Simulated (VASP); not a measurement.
# Al2Cu (I4/mmm) in VASP: a series of runs, part 2 of 2

VASP 6.6.1.

### Step 4. Single point, PBEsol (strain +0.0500 x Voigt [0, 0, 1, 0, 0, 0])

File INCAR:

```
SYSTEM = Al2Cu
ALGO     = Fast           ! electronic algorithm
EDIFF    = 1E-6           ! SCF threshold, eV
ENCUT    = 520            ! plane-wave cutoff, eV
GGA      = PS             ! functional
ISIF     = 2              ! what is computed and relaxed
ISMEAR   = 0              ! smearing method
LASPH    = .True.         ! aspherical terms in the spheres
LCHARG   = .True.         ! write CHGCAR
LELF     = .True.         ! ELF
LREAL    = .False.        ! projectors in reciprocal space
LVHAR    = .True.       
LWAVE    = .False.        ! write WAVECAR
NBANDS   = 16             ! bands
NELM     = 100            ! most SCF steps
PREC     = Accurate       ! precision mode
SIGMA    = 0.15           ! smearing width, eV
```

File KPOINTS:

```
k-points
0
Gamma
  16 16 16
  0 0 0
```

File POSCAR:

```
Al2Cu
1.0
   -2.0246315513      2.0246315513      3.0061643383
    2.0246315513     -2.0246315513      3.0061643383
    2.0246315513      2.0246315513     -3.0061643383
Al Cu
2 1
Direct
    0.7500000000      0.2500000000      0.5000000000
    0.2500000000      0.7500000000      0.5000000000
    0.5000000000      0.5000000000      0.0000000000
```

Potentials or basis: VASP PAW PBE potentials, release 64 (Al, Cu).

On the command line:

```bash
> cat potpaw_PBE.64/Al/POTCAR potpaw_PBE.64/Cu/POTCAR > POTCAR
> mpirun -np 1 vasp_std > vasp.out
```

OUTCAR:

```text
SYSTEM = Al2Cu
   EDIFF = 1E-6
   ENCUT = 520
   GGA = PS
   ISIF = 2
   ISMEAR = 0
   LASPH = .True.
   LREAL = .False.
   NELM = 100
   PREC = Accurate

 ion  position               nearest neighbor table
   1  0.750  0.250  0.500-   3 2.52   3 2.52   3 2.52   3 2.52   2 2.86   2 2.86   2 2.86   2 2.86
                             2 3.01   2 3.01
   2  0.250  0.750  0.500-   3 2.52   3 2.52   3 2.52   3 2.52   1 2.86   1 2.86   1 2.86   1 2.86
                             1 3.01   1 3.01
[... 657 lines left out ...]
  Direction    XX          YY          ZZ          XY          YZ          ZX
  --------------------------------------------------------------------------------------
  -------------------------------------------------------------------------------------
  Total       -0.8406886     -0.8406886     -2.1132507      0.0000000     -0.0000000     -0.0000000
  in kB      -27.3263131    -27.3263131    -68.6905343      0.0000000     -0.0000000     -0.0000000
  external PRESSURE =     -41.1143868 kB  Pullay stress =       0.0000000 kB

 VOLUME and BASIS-vectors are now :
 -----------------------------------------------------------------------------
  energy-cutoff  :      520.00
  volume of cell :       49.29
      direct lattice vectors                 reciprocal lattice vectors
    -2.024631551  2.024631551  3.006164338     0.000000000  0.246958514  0.166324906
     2.024631551 -2.024631551  3.006164338     0.246958514  0.000000000  0.166324906
     2.024631551  2.024631551 -3.006164338     0.246958514  0.246958514  0.000000000

 POSITION                                       TOTAL-FORCE (eV/Angst)
 -----------------------------------------------------------------------------------
      0.00000      2.02463      1.50308         0.000000     -0.000000     -0.000000
      2.02463      0.00000      1.50308        -0.000000      0.000000      0.000000
      0.00000      0.00000      3.00616        -0.000000     -0.000000      0.000000
 -----------------------------------------------------------------------------------
    total drift:                               -0.000000      0.000000     -0.000000

  FREE ENERGIE OF THE ION-ELECTRON SYSTEM (eV)
  ---------------------------------------------------
  free  energy   TOTEN  =       -12.9669082977 eV

  energy  without entropy=      -12.9573440727  energy(sigma->0) =      -12.96212619
```

OSZICAR:

```text
N       E                     dE             d eps       ncg     rms          rms(c)
DAV:   1     0.596307515946E+02    0.59631E+02   -0.67409E+03 11176   0.110E+03
DAV:   2    -0.129769619517E+02   -0.72608E+02   -0.63964E+02 11960   0.197E+02
DAV:   3    -0.154409469640E+02   -0.24640E+01   -0.24112E+01 15152   0.415E+01
DAV:   4    -0.154946906486E+02   -0.53744E-01   -0.53723E-01 13128   0.521E+00
DAV:   5    -0.154974762733E+02   -0.27856E-02   -0.27856E-02 17392   0.135E+00    0.158E+01
RMM:   6    -0.181770504743E+02   -0.26796E+01   -0.43738E+01 14128   0.998E+01    0.137E+01
RMM:   7    -0.131089278938E+02    0.50681E+01   -0.12852E+01 12650   0.567E+01    0.195E+00
RMM:   8    -0.129960723665E+02    0.11286E+00   -0.75441E-01 11893   0.136E+01    0.822E-01
RMM:   9    -0.129660880630E+02    0.29984E-01   -0.13774E-01 11986   0.235E+00    0.222E-01
RMM:  10    -0.129690566264E+02   -0.29686E-02   -0.16880E-02 14713   0.982E-01    0.299E-01
RMM:  11    -0.129678911571E+02    0.11655E-02   -0.72369E-03 13926   0.985E-01    0.197E-01
RMM:  12    -0.129670554564E+02    0.83570E-03   -0.12001E-03 14504   0.332E-01    0.946E-02
RMM:  13    -0.129669318520E+02    0.12360E-03   -0.25261E-04 15051   0.139E-01    0.414E-02
RMM:  14    -0.129669078948E+02    0.23957E-04   -0.88544E-05 15262   0.110E-01    0.923E-03
RMM:  15    -0.129669099365E+02   -0.20417E-05   -0.28041E-05 15449   0.475E-02    0.109E-02
RMM:  16    -0.129669086735E+02    0.12630E-05   -0.15660E-05 14255   0.446E-02    0.631E-03
RMM:  17    -0.129669082977E+02    0.37580E-06   -0.26987E-06 11130   0.264E-02
   1 F= -.12966908E+02 E0= -.12962126E+02  d E =-.956423E-02
```

Run time: 2.9 min. Hardware: 1 thread of Intel Xeon Platinum 8488C (Sapphire Rapids), shared host; peak memory 0.38 GiB.

What came out:

* Free energy: -12.9669 eV
* Pressure: -4.1 GPa
* Band gap on the k mesh: zero (an odd number of electrons rules out a gap without spin polarisation)

Stress tensor (GPa, compression positive):
```
-2.73  0.00  0.00
 0.00 -2.73  0.00
 0.00  0.00 -6.87
```

Caveat: the cell differs from its parent crystal (strain +0.0500 x Voigt [0, 0, 1, 0, 0, 0]); the cell stands under tension; the PAW data sets were made with another functional, which shifts forces and pressure a little.

### Step 5. The runs side by side

| cell | further INCAR settings | gap on the mesh (eV) | pressure (GPa) |
| --- | --- | --- | --- |
| a = 3.999 Å, angles 119.2, 119.2, 91.5°, 3 atoms | ALGO = Fast; EDIFF = 1e-07; NBANDS = 16 | none | 3.1 |
| a = 4.100 Å, angles 120.8, 120.8, 88.6°, 3 atoms | ALGO = Fast; EDIFF = 1e-06; NBANDS = 16 | none | -2.2 |
| a = 4.152 Å, angles 121.6, 121.6, 87.2°, 3 atoms | ALGO = Fast; EDIFF = 1e-06; NBANDS = 16 | none | -4.1 |

Alike in all rows: task single point; level PBEsol; potentials or basis VASP PAW PBE potentials, release 64 (Al, Cu); no spin polarisation; k mesh 16 × 16 × 16; cutoff (eV) 520; smearing gaussian 0.15 eV.

Caveats: the PAW data sets were made with another functional, which shifts forces and pressure a little; the cell stands under pressure (at least some runs); the cell stands under tension (at least some runs).

Total energies depend on the potentials used, so only differences within one code and one set of settings carry meaning.
